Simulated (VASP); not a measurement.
# InGa2N3 (P6/mmm) in VASP: single point with PBE

Aim: the single point of InGa2N3 with PBE.

Everything below comes from runs of VASP 6.6.1. Logs are shortened: lines on timing, memory, paths and dates and some standing lists are left out, and cuts for length are marked.

**1. The cell of the first run**

It takes space group P6/mmm (No. 191, hexagonal). The conventional cell has a = 5.601 Å, b = 5.601 Å, c = 2.783 Å, α = 90.00°, β = 90.00°, γ = 120.00°. Within 3.7 Å of In (site symmetry 6/mmm) lie 2 In at 2.78 Å and 12 N at 3.13 Å and 6 Ga at 3.23 Å. Ga (site symmetry -6m2) has 6 N at 2.13 Å and 2 Ga at 2.78 Å within 2.8 Å. N (site symmetry mmm) has 4 Ga at 2.13 Å and 6 N at 2.78 to 2.80 Å within 2.9 Å.

The cell was generated, and may not be a known phase.

**2. Single point, PBE, collinear spin, ferromagnetic start**

File INCAR:

```
PREC = Accurate
ENCUT = 600
EDIFF = 1E-6
ISMEAR = 0
SIGMA = 0.1
LREAL = F
LASPH = T
NELM = 200
ALGO = Normal
ISIF = 2
LWAVE = F
LCHARG = F
ISPIN = 2
MAGMOM = 0 0 0 1 1 1
LORBIT = 11
GGA = PE
NBANDS = 40
GGA_COMPAT = F
```

File KPOINTS:

```
Automatic mesh
0
Gamma
  6 6 6
```

File POSCAR:

```
InGa2N3
1.0
    5.6008421078     -0.0000000029      0.0000000000
   -2.8004210514      4.8504715493      0.0000000000
    0.0000000000      0.0000000000      2.7831141647
In Ga N
1 2 3
Direct
    0.0000000000      0.0000000000      0.5000000000
    0.6666666667      0.3333333333      0.5000000000
    0.3333333333      0.6666666667      0.5000000000
    0.0000000000      0.5000000000      0.0000000000
    0.5000000000      0.5000000000      0.0000000000
    0.5000000000      0.0000000000      0.0000000000
```

Potentials or basis: VASP PAW PBE potentials, release 64 (In_d, Ga_d, N).

Launch:

```bash
> cat potpaw_PBE.64/In_d/POTCAR potpaw_PBE.64/Ga_d/POTCAR potpaw_PBE.64/N/POTCAR > POTCAR
> mpirun -np 1 vasp_std > vasp.out
```

OUTCAR:

```text
PREC = Accurate
   ENCUT = 600
   EDIFF = 1E-6
   ISMEAR = 0
   LREAL = F
   LASPH = T
   NELM = 200
   ISIF = 2
   ISPIN = 2
   LORBIT = 11
   GGA = PE

 ion  position               nearest neighbor table
   1  0.000  0.000  0.500-   2 3.23   3 3.23   3 3.23   2 3.23   2 3.23   3 3.23
   2  0.667  0.333  0.500-   6 2.13   6 2.13   4 2.13   4 2.13   5 2.13   5 2.13   1 3.23   1 3.23
                             1 3.23
   3  0.333  0.667  0.500-   6 2.13   6 2.13   4 2.13   4 2.13   5 2.13   5 2.13   1 3.23   1 3.23
                             1 3.23
   4  0.000  0.500  0.000-   2 2.13   3 2.13   2 2.13   3 2.13
   5  0.500  0.500  0.000-   2 2.13   3 2.13   2 2.13   3 2.13
   6  0.500  0.000  0.000-   2 2.13   3 2.13   2 2.13   3 2.13

  LATTYP: Found a hexagonal cell.
 ALAT       =     5.6008421078
 C/A-ratio  =     0.4969099487

  Lattice vectors:

 A1 = (   5.6008421078,  -0.0000000029,   0.0000000000)
 A2 = (  -2.8004210514,   4.8504715493,   0.0000000000)
 A3 = (   0.0000000000,   0.0000000000,   2.7831141647)

Analysis of symmetry for initial positions (statically):
=====================================================================
 Subroutine PRICEL returns:
 Original cell was already a primitive cell.

 Routine SETGRP: Setting up the symmetry group for a
 hexagonal supercell.

 Subroutine GETGRP returns: Found 24 space group operations
 (whereof 24 operations were pure point group operations)
 out of a pool of 24 trial point group operations.

The static configuration has the point symmetry D_6h.

Analysis of symmetry for dynamics (positions and initial velocities):
=====================================================================
 Subroutine PRICEL returns:
 Original cell was already a primitive cell.

 Routine SETGRP: Setting up the symmetry group for a
 hexagonal supercell.

 Subroutine GETGRP returns: Found 24 space group operations
 (whereof 24 operations were pure point group operations)
 out of a pool of 24 trial point group operations.

The dynamic configuration has the point symmetry D_6h.

Analysis of structural, dynamic, and magnetic symmetry:
=====================================================================
 Subroutine PRICEL returns:
 Original cell was already a primitive cell.

 Routine SETGRP: Setting up the symmetry group for a
 hexagonal supercell.

 Subroutine GETGRP returns: Found 24 space group operations
 (whereof 24 operations were pure point group operations)
 out of a pool of 24 trial point group operations.

The overall configuration has the point symmetry D_6h.

 Subroutine INISYM returns: Found 24 space group operations
[... 142 lines left out ...]
   NGX = 23   NGY = 23   NGZ = 11

 number of electron      54.0000008 magnetization       1.4842141

 Free energy of the ion-electron system (eV)
  ---------------------------------------------------
  ext. energy  EPLUGINS =         0.00000000
  ---------------------------------------------------
  free energy    TOTEN  =       -28.12842397 eV

  energy without entropy =      -28.11381338  energy(sigma->0) =      -28.12111867

 E-fermi :   6.5579     XC(G=0): -11.6728

 val. band max:        6.5214315438   @ k =   0.1667   0.1667   0.0000
 cond. band min:       6.5681243304   @ k =   0.1667  -0.0000   0.5000
 fundamental gap:      0.0466927866
 Fermi energy:         6.5579110601

 spin component 1

 k-point     1 :       0.0000    0.0000    0.0000
  band No.  band energies     occupation
      1      -9.8345      1.00000
      2      -8.3950      1.00000
      3      -8.3950      1.00000
      4      -8.2831      1.00000
      5      -7.8908      1.00000
      6      -7.7531      1.00000
[... 997 lines left out ...]
     38      17.9359      0.00000
     39      18.6046      0.00000

 [... further k-points ...]

 spin component 2

 k-point     1 :       0.0000    0.0000    0.0000
  band No.  band energies     occupation
      1      -9.3842      1.00000
      2      -8.2576      1.00000
      3      -8.1849      1.00000
      4      -8.1849      1.00000
      5      -7.8888      1.00000
      6      -7.7404      1.00000
[... 997 lines left out ...]
     38      18.1875      0.00000
     39      18.6708      0.00000

 [... further k-points ...]

 [bands above 39 left out]

------------------------ aborting loop because EDIFF is reached ----------------------------------------

  FORCE on cell =-STRESS in cart. coord.  units (eV):
  Direction    XX          YY          ZZ          XY          YZ          ZX
  --------------------------------------------------------------------------------------
  -------------------------------------------------------------------------------------
  Total        0.1698025      0.1698025      0.3389371     -0.0000000      0.0000000     -0.0000000
  in kB        3.5982094      3.5982094      7.1822638     -0.0000000      0.0000000     -0.0000000
  external PRESSURE =       4.7928942 kB  Pullay stress =       0.0000000 kB

 VOLUME and BASIS-vectors are now :
 -----------------------------------------------------------------------------
  energy-cutoff  :      600.00
  volume of cell :       75.61
      direct lattice vectors                 reciprocal lattice vectors
     5.600842108 -0.000000003  0.000000000     0.178544580  0.103082761  0.000000000
    -2.800421051  4.850471549  0.000000000     0.000000000  0.206165522  0.000000000
     0.000000000  0.000000000  2.783114165     0.000000000  0.000000000  0.359309730

 POSITION                                       TOTAL-FORCE (eV/Angst)
 -----------------------------------------------------------------------------------
      0.00000      0.00000      1.39156        -0.000000      0.000000      0.000000
      2.80042      1.61682      1.39156         0.000000     -0.000000      0.000000
      0.00000      3.23365      1.39156        -0.000000      0.000000      0.000000
     -1.40021      2.42524      0.00000        -0.000000      0.000000      0.000000
      1.40021      2.42524      0.00000        -0.000000      0.000000      0.000000
      2.80042     -0.00000      0.00000        -0.000000      0.000000      0.000000
 -----------------------------------------------------------------------------------
    total drift:                               -0.000000      0.000000     -0.000000

  FREE ENERGIE OF THE ION-ELECTRON SYSTEM (eV)
  ---------------------------------------------------
  free  energy   TOTEN  =       -28.1284239698 eV

  energy  without entropy=      -28.1138133768  energy(sigma->0) =      -28.12111867

 total charge

# of ion       s       p       d       tot
------------------------------------------
    1        1.073   0.378   9.872  11.323
    2        0.726   0.693  10.144  11.563
    3        0.726   0.693  10.144  11.563
    4        1.294   2.278   0.000   3.571
    5        1.294   2.278   0.000   3.571
    6        1.294   2.278   0.000   3.571
--------------------------------------------------
tot          6.406   8.597  30.160  45.163

 magnetization (x)

# of ion       s       p       d       tot
------------------------------------------
    1        0.073  -0.033   0.003   0.042
    2       -0.013  -0.014   0.010  -0.017
    3       -0.013  -0.014   0.010  -0.017
    4        0.009   0.354   0.000   0.363
    5        0.009   0.354   0.000   0.363
    6        0.009   0.354   0.000   0.363
--------------------------------------------------
tot          0.072   1.000   0.023   1.096
```

OSZICAR:

```text
N       E                     dE             d eps       ncg     rms          rms(c)
DAV:   1     0.590569069494E+03    0.59057E+03   -0.26262E+04  5176   0.248E+03
DAV:   2     0.745154899771E+02   -0.51605E+03   -0.48026E+03  4544   0.638E+02
DAV:   3    -0.262701508349E+02   -0.10079E+03   -0.97062E+02  5056   0.202E+02
DAV:   4    -0.328929719346E+02   -0.66228E+01   -0.65547E+01  5624   0.542E+01
DAV:   5    -0.330996353495E+02   -0.20666E+00   -0.20643E+00  5680   0.101E+01    0.134E+01
DAV:   6    -0.284355915024E+02    0.46640E+01   -0.27873E+01  7568   0.483E+01    0.624E+00
DAV:   7    -0.281587124491E+02    0.27688E+00   -0.23616E+00  5640   0.148E+01    0.293E+00
DAV:   8    -0.281316254963E+02    0.27087E-01   -0.34344E-01  6296   0.537E+00    0.142E+00
DAV:   9    -0.281203542321E+02    0.11271E-01   -0.48133E-02  5944   0.219E+00    0.741E-01
DAV:  10    -0.281243822877E+02   -0.40281E-02   -0.11287E-02  7056   0.824E-01    0.351E-01
DAV:  11    -0.281282339943E+02   -0.38517E-02   -0.10888E-02  7192   0.806E-01    0.103E-01
DAV:  12    -0.281284370582E+02   -0.20306E-03   -0.18817E-03  5152   0.246E-01    0.774E-02
DAV:  13    -0.281284344779E+02    0.25803E-05   -0.85295E-05  6808   0.552E-02    0.408E-02
DAV:  14    -0.281284208918E+02    0.13586E-04   -0.47048E-05  5680   0.587E-02    0.377E-02
DAV:  15    -0.281284240048E+02   -0.31130E-05   -0.14686E-05  5648   0.317E-02    0.104E-02
DAV:  16    -0.281284239698E+02    0.35000E-07   -0.13245E-06  3440   0.102E-02
   1 F= -.28128424E+02 E0= -.28121119E+02  d E =-.146106E-01  mag=     1.4836
```

stdout:

```text
POSCAR found type information on POSCAR InGaN
 POSCAR found :  3 types and       6 ions
 scaLAPACK will be used
 LDA part: xc-table for (Slater+PW92), standard interpolation
 POSCAR, INCAR and KPOINTS ok, starting setup
 FFT: planning ... GRIDC
 FFT: planning ... GRID_SOFT
 FFT: planning ... GRID
 WAVECAR not read
 entering main loop
```

It took 5.3 min on 1 thread of Oxide Virtual Turin-like, shared host; peak memory 0.33 GiB.

Results:

```yaml
Free_energy: -28.1284 eV
Pressure: 0.5 GPa
Net_moment: 1.48 μB per cell
Site_moments: In +0.04; Ga -0.02; N +0.36 μB
Valence_electrons_inside_the_program's_atomic_spheres: In 11.32; Ga 11.56; N 3.57
```

Stress tensor (GPa, compression positive):
```
0.36 0.00 0.00
0.00 0.36 0.00
0.00 0.00 0.72
```

Levels at points of the mesh, in eV from the Fermi level:
Spin up:
```tsv
k point	band 26	band 27	band 28	band 29	band 30	band 31
(0.00, 0.00, 0.00)	-0.61	0.22	0.22	1.75	4.87	4.87
(0.50, 0.00, 0.00)	-0.67	-0.36	0.22	1.54	3.98	4.52
(0.00, 0.00, 0.50)	-0.19	0.05	0.08	0.08	0.42	2.23
(0.50, 0.00, 0.50)	-1.26	-0.83	0.07	1.49	1.97	3.93
```
Spin down:
```tsv
k point	band 22	band 23	band 24	band 25	band 26	band 27	band 28	band 29	band 30	band 31
(0.00, 0.00, 0.00)	-4.72	-0.96	-0.37	-0.37	0.54	0.63	0.63	2.05	5.43	5.43
(0.50, 0.00, 0.00)	-2.74	-2.67	-0.47	-0.05	0.02	0.25	0.63	1.65	4.53	4.74
(0.00, 0.00, 0.50)	-4.38	-1.67	-1.67	-0.84	-0.17	0.47	0.79	0.79	1.29	2.21
(0.50, 0.00, 0.50)	-4.21	-2.33	-2.23	-0.82	-0.46	-0.46	0.97	1.98	2.03	3.99
```

Caveat: the k points lie up to 0.38 Å⁻¹ apart; a moment this small can come from the mesh or the smearing; spin-orbit coupling is left out, which moves the levels of the heavy elements.
